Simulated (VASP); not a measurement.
# CsH (F-43m) in VASP: further runs

CsH is run at these levels: r2SCAN; tasks: single point.

Everything below comes from runs of VASP 6.6.1. Logs are shortened: lines on timing, memory, paths and dates and some standing lists are left out, and cuts for length are marked.

## Step 1: The cell of the first run

It takes space group F-43m (No. 216, cubic). Conventional cell: a = 6.920 Å, b = 6.920 Å, c = 6.920 Å, α = 90.00°, β = 90.00°, γ = 90.00°. Cs (site symmetry -43m) has 4 H at 3.00 Å within 3.9 Å. H (site symmetry -43m) has 4 Cs at 3.00 Å within 3.9 Å.

## Step 2: Single point, r2SCAN (volume changed by -3%)

Input file POSCAR:

```
CsH
1.0
    0.0000000000      3.4598674546      3.4598674546
    3.4598674546      0.0000000000      3.4598674546
    3.4598674546      3.4598674546      0.0000000000
Cs H
1 1
Direct
    0.0000000000      0.0000000000      0.0000000000
    0.2500000000      0.2500000000      0.2500000000
```

Input file INCAR.step1:

```
SYSTEM = CsH
ALGO     = Normal         ! electronic algorithm
EDIFF    = 1E-5           ! SCF threshold, eV
ENCUT    = 550            ! plane-wave cutoff, eV
GGA      = PE             ! functional
GGA_COMPAT= .False.      
ISMEAR   = 0              ! smearing method
LASPH    = .True.         ! aspherical terms in the spheres
LCHARG   = .False.        ! write CHGCAR
LREAL    = .False.        ! projectors in reciprocal space
LWAVE    = .True.         ! write WAVECAR
NBANDS   = 12             ! bands
NELM     = 120            ! most SCF steps
PREC     = Accurate       ! precision mode
SIGMA    = 0.01           ! smearing width, eV
```

Input file INCAR.step2:

```
SYSTEM = CsH
ALGO     = Normal         ! electronic algorithm
EDIFF    = 1E-6           ! SCF threshold, eV
ENCUT    = 550            ! plane-wave cutoff, eV
GGA_COMPAT= .False.      
ISIF     = 2              ! what is computed and relaxed
ISMEAR   = 0              ! smearing method
ISTART   = 1            
LASPH    = .True.         ! aspherical terms in the spheres
LCHARG   = .True.         ! write CHGCAR
LELF     = .True.         ! ELF
LMIXTAU  = .True.       
LREAL    = .False.        ! projectors in reciprocal space
LVHAR    = .True.       
LWAVE    = .False.        ! write WAVECAR
METAGGA  = R2SCAN         ! meta-GGA
NBANDS   = 12             ! bands
NELM     = 120            ! most SCF steps
PREC     = Accurate       ! precision mode
SIGMA    = 0.01           ! smearing width, eV
```

Input file KPOINTS:

```
k-points
0
Gamma
  6 6 6
  0 0 0
```

Potentials or basis: VASP PAW PBE potentials, release 64 (Cs_sv, H).

Launch:

```bash
> cat potpaw_PBE.64/Cs_sv/POTCAR potpaw_PBE.64/H/POTCAR > POTCAR
> cp INCAR.step1 INCAR
> mpirun -np 1 vasp_std > vasp.out
> cp INCAR.step2 INCAR
> mpirun -np 1 vasp_std > vasp.out
```

OUTCAR:

```text
SYSTEM = CsH
   EDIFF = 1E-6
   ENCUT = 550
   ISIF = 2
   ISMEAR = 0
   ISTART = 1
   LASPH = .True.
   LREAL = .False.
   METAGGA = R2SCAN
   NELM = 120
   PREC = Accurate

 ion  position               nearest neighbor table
   1  0.000  0.000  0.000-
   2  0.250  0.250  0.250-

  LATTYP: Found a face centered cubic cell.
 ALAT       =     6.9197349092

  Lattice vectors:

 A1 = (   0.0000000000,   3.4598674546,   3.4598674546)
 A2 = (   3.4598674546,   0.0000000000,   3.4598674546)
 A3 = (   3.4598674546,   3.4598674546,   0.0000000000)

Analysis of symmetry for initial positions (statically):
=====================================================================
 Subroutine PRICEL returns:
 Original cell was already a primitive cell.

 Routine SETGRP: Setting up the symmetry group for a
 face centered cubic supercell.

 Subroutine GETGRP returns: Found 24 space group operations
 (whereof 24 operations were pure point group operations)
 out of a pool of 48 trial point group operations.

The static configuration has the point symmetry T_d .

Analysis of symmetry for dynamics (positions and initial velocities):
=====================================================================
 Subroutine PRICEL returns:
 Original cell was already a primitive cell.

 Routine SETGRP: Setting up the symmetry group for a
 face centered cubic supercell.

 Subroutine GETGRP returns: Found 24 space group operations
 (whereof 24 operations were pure point group operations)
 out of a pool of 48 trial point group operations.

The dynamic configuration has the point symmetry T_d .

 Subroutine INISYM returns: Found 24 space group operations
 (whereof 24 operations are pure point group operations),
 and found     1 'primitive' translations

----------------------------------------------------------------------------------------

                                     Primitive cell

  volume of cell :      82.8340

  direct lattice vectors                    reciprocal lattice vectors
     0.000000000  3.459867455  3.459867455    -0.144514207  0.144514207  0.144514207
     3.459867455  0.000000000  3.459867455     0.144514207 -0.144514207  0.144514207
     3.459867455  3.459867455  0.000000000     0.144514207  0.144514207 -0.144514207

  length of vectors
     4.892991478  4.892991478  4.892991478     0.250305948  0.250305948  0.250305948

  position of ions in fractional coordinates (direct lattice)
     0.000000000  0.000000000  0.000000000
     0.250000000  0.250000000  0.250000000

  ion indices of the primitive-cell ions
   primitive index   ion index
                 1           1
                 2           2

----------------------------------------------------------------------------------------

 KPOINTS: k-points

Automatic generation of k-mesh.
 Grid dimensions read from file:
 generate k-points for:    6    6    6

 Generating k-lattice:

  Cartesian coordinates                     Fractional coordinates (reciprocal lattice)
    -0.024085701  0.024085701  0.024085701     0.166666667  0.000000000  0.000000000
     0.024085701 -0.024085701  0.024085701     0.000000000  0.166666667  0.000000000
     0.024085701  0.024085701 -0.024085701     0.000000000  0.000000000  0.166666667

  Length of vectors
     0.041717658  0.041717658  0.041717658

  Shift w.r.t. Gamma in fractional coordinates (k-lattice)
     0.000000000  0.000000000  0.000000000

 Subroutine IBZKPT returns following result:
 ===========================================

 Found     16 irreducible k-points:

 Following reciprocal coordinates:
            Coordinates               Weight
  0.000000  0.000000  0.000000      1.000000
  0.166667  0.000000  0.000000      8.000000
  0.333333  0.000000  0.000000      8.000000
  0.500000  0.000000  0.000000      4.000000
  0.166667  0.166667  0.000000      6.000000
  0.333333  0.166667  0.000000     24.000000
[... 8 lines left out ...]
 -0.333333  0.333333  0.166667     24.000000
 -0.333333  0.500000  0.166667     12.000000
   k-points           NKPTS =     16   k-points in BZ     NKDIM =     16   number of bands    NBANDS=     12
   number of dos      NEDOS =    301   number of ions     NIONS =      2
   total plane-waves  NPLWV =  64000
   dimension x,y,z NGX =    40 NGY =   40 NGZ =   40
   dimension x,y,z NGXF=    80 NGYF=   80 NGZF=   80
   ions per type =               1   1
   NGX,Y,Z   is equivalent  to a cutoff of  13.59, 13.59, 13.59 a.u.
   NGXF,Y,Z  is equivalent  to a cutoff of  27.18, 27.18, 27.18 a.u.
 SYSTEM =  CsH
   PREC   = accura    normal or accurate (medium, high low for compatibility)
   ISTART =      1    job   : 0-new  1-cont  2-samecut
   ICHARG =      0    charge: 1-file 2-atom 10-const
   ISPIN  =      1    spin polarized calculation?
   LNONCOLLINEAR =      F non collinear calculations
   LSORBIT =      F    spin-orbit coupling
   LASPH  =      T    aspherical Exc in radial PAW
   ENCUT  =  550.0 eV  40.42 Ry    6.36 a.u.   9.36  9.36  9.36*2*pi/ulx,y,z
   NELM   =    120;   NELMIN=  2; NELMDL=  0     # of ELM steps
   EDIFF  = 0.1E-05   stopping-criterion for ELM
   LREAL  =      F    real-space projection
   EDIFFG = 0.1E-04   stopping-criterion for IOM
   NSW    =      0    number of steps for IOM
   IBRION =     -1    ionic relax: 0-MD 1-quasi-New 2-CG
   NFREE  =      0    steps in history (QN), initial steepest desc. (CG)
   ISIF   =      2    stress and relaxation
   ISYM   =      2    0-nonsym 1-usesym 2-fastsym
   POTIM  = 0.5000    time-step for ionic-motion
   TEBEG  =    0.0;   TEEND  =   0.0 temperature during run
   PSTRESS=    0.0 pullay stress
   NELECT =      10.0000    total number of electrons
   NUPDOWN=      -1.0000    fix difference up-down
   EMIN   =  10.00;   EMAX   =-10.00  energy-range for DOS
   EFERMI =   0.00;   METHOD = LEGACY
   ISMEAR =     0;   SIGMA  =   0.01  broadening in eV -4-tet -1-fermi 0-gaus
   EFERMI_NEDOS =   21; number of points for ismear=-14 and -15
   IALGO  =     38    algorithm
   IMIX   =      4    mixing-type and parameters
     AMIX     =   0.40;   BMIX     =  1.00
     AMIX_MAG =   1.60;   BMIX_MAG =  1.00
  volume/ion in A,a.u.               =      41.42       279.50
  Fermi-wavevector in a.u.,A,eV,Ry     =   0.809106  1.528988  8.907086  0.654652
  Thomas-Fermi vector in A             =   1.918035
   LORBIT       =      0    0 simple, 1 ext, 2 COOP (PROOUT), +10 PAW based schemes
   METAGGA = R2SCAN    functional components
   LHFCALC =     F    Hartree Fock is set to
   AEXX    =    0.0000 exact exchange contribution
   IVDW    =     0    specifies the selected vdW correction
   LEPSILON=     F    determine dielectric tensor
   LRPA    =     F    only Hartree local field effects (RPA)
 non-spin polarized calculation
 Gauss-broadening in eV      SIGMA  =   0.01
  energy-cutoff  :      550.00
  volume of cell :       82.83
 maximum number of plane-waves:      2452
 NGX is ok and might be reduce to    40
   NGX = 19   NGY = 19   NGZ = 19

 number of electron      10.0000001 magnetization

 Free energy of the ion-electron system (eV)
  ---------------------------------------------------
  ext. energy  EPLUGINS =         0.00000000
  ---------------------------------------------------
  free energy    TOTEN  =       -28.80835897 eV

  energy without entropy =      -28.80835897  energy(sigma->0) =      -28.80835897

 E-fermi :  -0.9850     XC(G=0):  -6.4392

 val. band max:       -1.1278475798   @ k =  -0.3333   0.5000   0.1667
 cond. band min:       1.9985078868   @ k =   0.5000   0.5000   0.0000
 fundamental gap:      3.1263554666
 Fermi energy:        -0.9850479340

 k-point     1 :       0.0000    0.0000    0.0000
  band No.  band energies     occupation
      1     -22.8459      2.00000
      2      -9.1304      2.00000
      3      -9.1304      2.00000
      4      -9.1304      2.00000
      5      -2.1666      2.00000
      6       3.4041      0.00000
      7       4.4735      0.00000
      8       4.4735      0.00000
      9       4.4735      0.00000
     10       6.1640      0.00000
     11       6.1640      0.00000
     12       9.4303      0.00000

 k-point     2 :       0.1667    0.0000    0.0000
  band No.  band energies     occupation
      1     -22.8381      2.00000
      2      -9.2487      2.00000
      3      -9.1436      2.00000
      4      -9.1436      2.00000
      5      -1.9298      2.00000
      6       2.7617      0.00000
      7       4.6303      0.00000
      8       4.6303      0.00000
      9       5.4564      0.00000
     10       5.9068      0.00000
     11       5.9068      0.00000
     12       8.4708      0.00000

 k-point     3 :       0.3333    0.0000    0.0000
  band No.  band energies     occupation
      1     -22.8224      2.00000
      2      -9.4684      2.00000
      3      -9.1697      2.00000
      4      -9.1697      2.00000
      5      -1.5414      2.00000
      6       2.6023      0.00000
      7       4.5331      0.00000
      8       4.5331      0.00000
      9       5.7817      0.00000
     10       6.3917      0.00000
     11       6.3917      0.00000
     12       8.7772      0.00000
[... 166 lines left out ...]
 k-point    15 :      -0.3333    0.3333    0.1667
  band No.  band energies     occupation
      1     -22.8068      2.00000
      2      -9.4801      2.00000
      3      -9.3549      2.00000
      4      -9.2401      2.00000
      5      -1.1742      2.00000
      6       2.8318      0.00000
      7       3.3057      0.00000
      8       4.9292      0.00000
      9       6.3811      0.00000
     10       7.4210      0.00000
     11       7.6709      0.00000
     12       8.3122      0.00000

 k-point    16 :      -0.3333    0.5000    0.1667
  band No.  band energies     occupation
      1     -22.8042      2.00000
      2      -9.4974      2.00000
      3      -9.3414      2.00000
      4      -9.2762      2.00000
      5      -1.1278      2.00000
      6       2.4378      0.00000
      7       3.5313      0.00000
      8       5.0792      0.00000
      9       7.3200      0.00000
     10       7.5662      0.00000
     11       7.6025      0.00000
     12       7.8598      0.00000

------------------------ aborting loop because EDIFF is reached ----------------------------------------

  FORCE on cell =-STRESS in cart. coord.  units (eV):
  Direction    XX          YY          ZZ          XY          YZ          ZX
  --------------------------------------------------------------------------------------
  -------------------------------------------------------------------------------------
  Total        0.1210383      0.1210383      0.1210383     -0.0000000      0.0000000     -0.0000000
  in kB        2.3411280      2.3411280      2.3411280     -0.0000000      0.0000000     -0.0000000
  external PRESSURE =       2.3411280 kB  Pullay stress =       0.0000000 kB

 VOLUME and BASIS-vectors are now :
 -----------------------------------------------------------------------------
  energy-cutoff  :      550.00
  volume of cell :       82.83
      direct lattice vectors                 reciprocal lattice vectors
     0.000000000  3.459867455  3.459867455    -0.144514207  0.144514207  0.144514207
     3.459867455  0.000000000  3.459867455     0.144514207 -0.144514207  0.144514207
     3.459867455  3.459867455  0.000000000     0.144514207  0.144514207 -0.144514207

 POSITION                                       TOTAL-FORCE (eV/Angst)
 -----------------------------------------------------------------------------------
      0.00000      0.00000      0.00000         0.000000      0.000000      0.000000
      1.72993      1.72993      1.72993        -0.000000     -0.000000     -0.000000
 -----------------------------------------------------------------------------------
    total drift:                                0.000000      0.000000      0.000000

  FREE ENERGIE OF THE ION-ELECTRON SYSTEM (eV)
  ---------------------------------------------------
  free  energy   TOTEN  =       -28.8083589681 eV

  energy  without entropy=      -28.8083589681  energy(sigma->0) =      -28.80835897
```

Wall time 3 min (1 thread of Intel Xeon 8259CL, shared host); peak memory 0.26 GiB.

What came out:

* Free energy: -28.8084 eV
* Pressure: 0.2 GPa
* Band gap on the k mesh: 3.13 eV, indirect (least direct gap 3.16 eV)

Caveat: the cell differs from its parent crystal (volume changed by -3%); the PAW data sets were made with another functional, which shifts forces and pressure a little; spin-orbit coupling is left out, which moves the levels of the heavy elements. A k mesh can miss the band edges.

## Step 3: Single point, r2SCAN

This run uses another cell than the first one, of 42.70 Å³/atom, 1.031 times its volume.

Input file POSCAR:

```
CsH
1.0
    0.0000000000      3.4951746631      3.4951746631
    3.4951746631      0.0000000000      3.4951746631
    3.4951746631      3.4951746631      0.0000000000
Cs H
1 1
Direct
    0.0000000000      0.0000000000      0.0000000000
    0.2500000000      0.2500000000      0.2500000000
```

Input file INCAR.step1:

```
PREC = Accurate ; ENCUT = 550
ISMEAR = 0 ; SIGMA = 0.01
LREAL = F ; LASPH = T
NELM = 120 ; NBANDS = 12
GGA = PE ; ALGO = Normal
EDIFF = 1E-5 ; LWAVE = T
LCHARG = F ; GGA_COMPAT = F
```

Input file INCAR.step2:

```
PREC = Accurate ; ENCUT = 550
EDIFF = 1E-6 ; ISMEAR = 0
SIGMA = 0.01 ; LREAL = F
LASPH = T ; NELM = 120
ALGO = Normal ; ISIF = 2
LWAVE = F ; LCHARG = T
METAGGA = R2SCAN ; LMIXTAU = T
LELF = T ; LVHAR = T
NBANDS = 12 ; ISTART = 1
GGA_COMPAT = F
```

Input file KPOINTS:

```
regular mesh
0
Gamma
  6 6 6
```

Potentials or basis: VASP PAW PBE potentials, release 64 (Cs_sv, H).

Launch:

```bash
> cat potpaw_PBE.64/Cs_sv/POTCAR potpaw_PBE.64/H/POTCAR > POTCAR
> cp INCAR.step1 INCAR
> mpirun -np 1 vasp_std > vasp.out
> cp INCAR.step2 INCAR
> mpirun -np 1 vasp_std > vasp.out
```

It took 2.9 min on 1 thread of Intel Xeon 8259CL, shared host; peak memory 0.26 GiB.

The run converged. Its results:

* Free energy: -28.8106 eV
* Pressure: 0.0 GPa
* Band gap on the k mesh: 3.15 eV, indirect (least direct gap 3.18 eV)

Levels at points of the mesh, in eV from the valence-band top:
```tsv
k point	band 3	band 4	band 5	band 6	band 7	band 8
(0.00, 0.00, 0.00)	-8.05	-8.05	-1.01	4.48	5.58	5.58
(0.50, 0.00, 0.00)	-8.10	-8.10	-0.26	3.93	5.48	5.48
(0.50, 0.50, 0.00)	-8.18	-8.18	-0.03	3.15	4.68	8.11
```

Caveat: the PAW data sets were made with another functional, which shifts forces and pressure a little; spin-orbit coupling is left out, which moves the levels of the heavy elements. r2SCAN opens gaps a little over a GGA but as a rule still falls short of measured ones.

## Step 4: Single point, r2SCAN (volume changed by +3%)

Input file POSCAR:

```
CsH
1.0
    0.0000000000      3.5297826036      3.5297826036
    3.5297826036      0.0000000000      3.5297826036
    3.5297826036      3.5297826036      0.0000000000
Cs H
1 1
Direct
    0.0000000000      0.0000000000      0.0000000000
    0.2500000000      0.2500000000      0.2500000000
```

Input file INCAR.step1:

```
ALGO = Normal
EDIFF = 1E-5
ENCUT = 550
GGA = PE
GGA_COMPAT = F
ISMEAR = 0
LASPH = T
LCHARG = F
LREAL = F
LWAVE = T
NBANDS = 12
NELM = 120
PREC = Accurate
SIGMA = 0.01
```

Input file INCAR.step2:

```
ALGO = Normal
EDIFF = 1E-6
ENCUT = 550
GGA_COMPAT = F
ISIF = 2
ISMEAR = 0
ISTART = 1
LASPH = T
LCHARG = F
LMIXTAU = T
LREAL = F
LWAVE = F
METAGGA = R2SCAN
NBANDS = 12
NELM = 120
PREC = Accurate
SIGMA = 0.01
```

Input file KPOINTS:

```
k-points
0
Gamma
  6 6 6
```

Launch:

```bash
> cat potpaw_PBE.64/Cs_sv/POTCAR potpaw_PBE.64/H/POTCAR > POTCAR
> cp INCAR.step1 INCAR
> mpirun -np 1 vasp_std > vasp.out
> cp INCAR.step2 INCAR
> mpirun -np 1 vasp_std > vasp.out
```

It took 2.5 min on 1 thread of Intel Xeon 8259CL, shared host; peak memory 0.26 GiB.

Results (log left out):

```yaml
Free_energy: -28.8098 eV
Pressure: -0.2 GPa
Band_gap_on_the_k_mesh: 3.17 eV, indirect (least direct gap 3.19 eV)
```

Levels at points of the mesh, in eV from the valence-band top:
| k point | band 2 | band 3 | band 4 | band 5 | band 6 | band 7 | band 8 | band 9 |
| --- | --- | --- | --- | --- | --- | --- | --- | --- |
| (0.00, 0.00, 0.00) | -8.10 | -8.10 | -8.10 | -0.98 | 4.44 | 5.55 | 5.55 | 5.55 |
| (0.50, 0.00, 0.00) | -8.46 | -8.14 | -8.14 | -0.25 | 3.88 | 5.46 | 5.46 | 6.59 |
| (0.50, 0.50, 0.00) | -8.45 | -8.21 | -8.21 | -0.02 | 3.17 | 4.63 | 7.98 | 7.98 |

Caveat: the cell differs from its parent crystal (volume changed by +3%); the PAW data sets were made with another functional, which shifts forces and pressure a little; spin-orbit coupling is left out, which moves the levels of the heavy elements.

## Step 5: Single point, r2SCAN (volume changed by +6%)

Input file POSCAR:

```
CsH
1.0
    0.0000000000      3.5637249031      3.5637249031
    3.5637249031      0.0000000000      3.5637249031
    3.5637249031      3.5637249031      0.0000000000
Cs H
1 1
Direct
    0.0000000000      0.0000000000      0.0000000000
    0.2500000000      0.2500000000      0.2500000000
```

Input file INCAR.step1:

```
SYSTEM = CsH
ALGO = Normal
EDIFF = 1E-5
ENCUT = 550
GGA = PE
GGA_COMPAT = .False.
ISMEAR = 0
LASPH = .True.
LCHARG = .False.
LREAL = .False.
LWAVE = .True.
NBANDS = 12
NELM = 120
PREC = Accurate
SIGMA = 0.01
```

Input file INCAR.step2:

```
SYSTEM = CsH
ALGO = Normal
EDIFF = 1E-6
ENCUT = 550
GGA_COMPAT = .False.
ISIF = 2
ISMEAR = 0
ISTART = 1
LASPH = .True.
LCHARG = .False.
LMIXTAU = .True.
LREAL = .False.
LWAVE = .False.
METAGGA = R2SCAN
NBANDS = 12
NELM = 120
PREC = Accurate
SIGMA = 0.01
```

Input file KPOINTS:

```
k-points
0
Gamma
  6 6 6
  0 0 0
```

Launch:

```bash
> cat potpaw_PBE.64/Cs_sv/POTCAR potpaw_PBE.64/H/POTCAR > POTCAR
> cp INCAR.step1 INCAR
> mpirun -np 1 vasp_std > vasp.out
> cp INCAR.step2 INCAR
> mpirun -np 1 vasp_std > vasp.out
```

Wall time 2.7 min (1 thread of Intel Xeon 8259CL, shared host); peak memory 0.26 GiB.

Results (log left out):

```yaml
Free_energy: -28.8061 eV
Pressure: -0.3 GPa
Band_gap_on_the_k_mesh: 3.19 eV, indirect (least direct gap 3.21 eV)
```

Levels at points of the mesh, in eV from the valence-band top:
```csv
k point,band 3,band 4,band 5,band 6,band 7,band 8
"(0.00, 0.00, 0.00)",-8.14,-8.14,-0.95,4.39,5.53,5.53
"(0.50, 0.00, 0.00)",-8.18,-8.18,-0.24,3.83,5.44,5.44
"(0.50, 0.50, 0.00)",-8.25,-8.25,-0.02,3.19,4.59,7.87
```

Caveat: the cell differs from its parent crystal (volume changed by +6%); the PAW data sets were made with another functional, which shifts forces and pressure a little; spin-orbit coupling is left out, which moves the levels of the heavy elements. A k mesh can miss the band edges.

## Step 6: Summary

| cell | gap on the mesh (eV) | pressure (GPa) |
| --- | --- | --- |
| a = 4.893 Å, angles 60.0°, 2 atoms | 3.13 | 0.2 |
| a = 4.943 Å, angles 60.0°, 2 atoms | 3.15 | 0.0 |
| a = 4.992 Å, angles 60.0°, 2 atoms | 3.17 | -0.2 |
| a = 5.040 Å, angles 60.0°, 2 atoms | 3.19 | -0.3 |

Alike in all rows: task single point; level r2SCAN; potentials or basis VASP PAW PBE potentials, release 64 (Cs_sv, H); no spin polarisation; k mesh 6 × 6 × 6; cutoff (eV) 550; smearing gaussian 0.01 eV.

Caveats: the PAW data sets were made with another functional, which shifts forces and pressure a little; spin-orbit coupling is left out, which moves the levels of the heavy elements.

Absolute energies hang on the potentials; compare differences alone.
